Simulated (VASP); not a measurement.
Wanted: the native input for a VASP 6.6.1 run.

| Item | Value |
| --- | --- |
| Task | relaxation of the atoms |
| Functional | PBEsol |
| Potentials or basis | VASP PAW PBE potentials, release 64 (Si, C) |
| Cutoff | 520 eV |
| k mesh | 1 × 1 × 1, shifted |
| Occupations | fermi-dirac, width 0.05 eV |
| Spin | no spin polarisation |
| Dipole correction | no |
| Further INCAR settings | LREAL = Auto; ALGO = Normal; EDIFF = 1e-07; ISYM = -1; IBRION = 2; EDIFFG = -0.03; NSW = 100 |

The structure of Si31C32 (a cell with a defect) lies in POSCAR:

```
Si31C32
1.0
    8.7137060000      0.0000000000      0.0000000000
    0.0000000000      8.7137060000      0.0000000000
    0.0000000000      0.0000000000      8.7137060000
Si C
31 32
Direct
    0.9983030000      0.0029520000      0.0015420000
    0.0004390000      0.9984370000      0.5052010000
    0.9976880000      0.5010110000      0.9991740000
    0.0034050000      0.5006910000      0.5004920000
    0.5037010000      0.0015150000      0.0046240000
    0.4996250000      0.9968120000      0.4978600000
    0.5022470000      0.4964160000      0.9975030000
    0.2507360000      0.2515880000      0.0000250000
    0.2475240000      0.2483980000      0.5021600000
    0.2524140000      0.7492720000      0.0009400000
    0.2488570000      0.7515460000      0.4964040000
    0.7525800000      0.2500420000      0.9978960000
    0.7519460000      0.2504970000      0.4979540000
    0.7496090000      0.7495460000      0.9964600000
    0.7540190000      0.7508940000      0.4992960000
    0.2505520000      0.9952040000      0.2565870000
    0.2498420000      0.0009340000      0.7466590000
    0.2517260000      0.5020910000      0.2470900000
    0.2478980000      0.4973200000      0.7473560000
    0.7498540000      0.9985110000      0.2547350000
    0.7483770000      0.0033680000      0.7481070000
    0.7500790000      0.4990470000      0.2521410000
    0.7489120000      0.5038460000      0.7537840000
    0.0027110000      0.2534990000      0.2514630000
    0.0011280000      0.2519640000      0.7500890000
    0.9971590000      0.7509350000      0.2544470000
    0.0000160000      0.7489280000      0.7472310000
    0.4984930000      0.2515330000      0.2455480000
    0.4983920000      0.2521020000      0.7504430000
    0.4997560000      0.7475260000      0.2471520000
    0.5022820000      0.7485470000      0.7473180000
    0.1246830000      0.1231600000      0.1235360000
    0.1252330000      0.1262910000      0.6256310000
    0.1238530000      0.6249530000      0.1259760000
    0.1239370000      0.6238930000      0.6279330000
    0.6246960000      0.1288810000      0.1237960000
    0.6255140000      0.1233700000      0.6274610000
    0.6276190000      0.6257240000      0.1300820000
    0.6234850000      0.6218790000      0.6229760000
    0.3762470000      0.3783990000      0.1241340000
    0.3739830000      0.3726340000      0.6222470000
    0.3772530000      0.8718860000      0.1274560000
    0.3748570000      0.8738480000      0.6244670000
    0.8724520000      0.3723470000      0.1263260000
    0.8755620000      0.3743560000      0.6256360000
    0.8722200000      0.8755720000      0.1274750000
    0.8755880000      0.8723690000      0.6245630000
    0.3713160000      0.1218760000      0.3778040000
    0.3714140000      0.1254640000      0.8783540000
    0.3739690000      0.6226020000      0.3791300000
    0.3789230000      0.6270980000      0.8762380000
    0.8761610000      0.1252640000      0.3769750000
    0.8743340000      0.1215770000      0.8761020000
    0.8775140000      0.6250360000      0.3741700000
    0.8748790000      0.6278390000      0.8785710000
    0.1260830000      0.3739650000      0.3751000000
    0.1276040000      0.3749530000      0.8724000000
    0.1268810000      0.8768730000      0.3759770000
    0.1238850000      0.8749970000      0.8756090000
    0.6238610000      0.3758490000      0.3747890000
    0.6239110000      0.3761320000      0.8803830000
    0.6313690000      0.8714830000      0.3728380000
    0.6237890000      0.8743220000      0.8735460000
```

One way to write it, as run:

INCAR

```
  ALGO = Normal
  EDIFF = 1E-7
  EDIFFG = -0.03
  ENCUT = 520
  GGA = PS
  GGA_COMPAT = False
  IBRION = 2
  ISIF = 2
  ISMEAR = -1
  ISYM = -1
  LASPH = True
  LCHARG = False
  LREAL = Auto
  LWAVE = False
  NELM = 120
  NELMIN = 4
  NSW = 100
  PREC = Accurate
  SIGMA = 0.05
```

KPOINTS

```
explicit points
1
Reciprocal
  0.25000000   0.25000000   0.25000000 1
```

Potentials or basis: VASP PAW PBE potentials, release 64 (Si, C).

Run with:

```bash
$ cat potpaw_PBE.64/Si/POTCAR potpaw_PBE.64/C/POTCAR > POTCAR
$ mpirun -np 1 vasp_std > vasp.out
```

Results of the run:

```json
{
 "Energy gained by relaxing": "27.6 meV/atom",
 "Ionic steps": "14",
 "Pressure after relaxing": "1.0 GPa",
 "Largest force after relaxing": "0.019 eV/Å"
}
```

Caveat: the PAW data sets were made with another functional, which shifts forces and pressure a little.

Run time: 30 min on 1 thread of Intel(R) Xeon(R) Platinum 8488C (Sapphire Rapids) (shared host), peak memory 0.8 GiB.
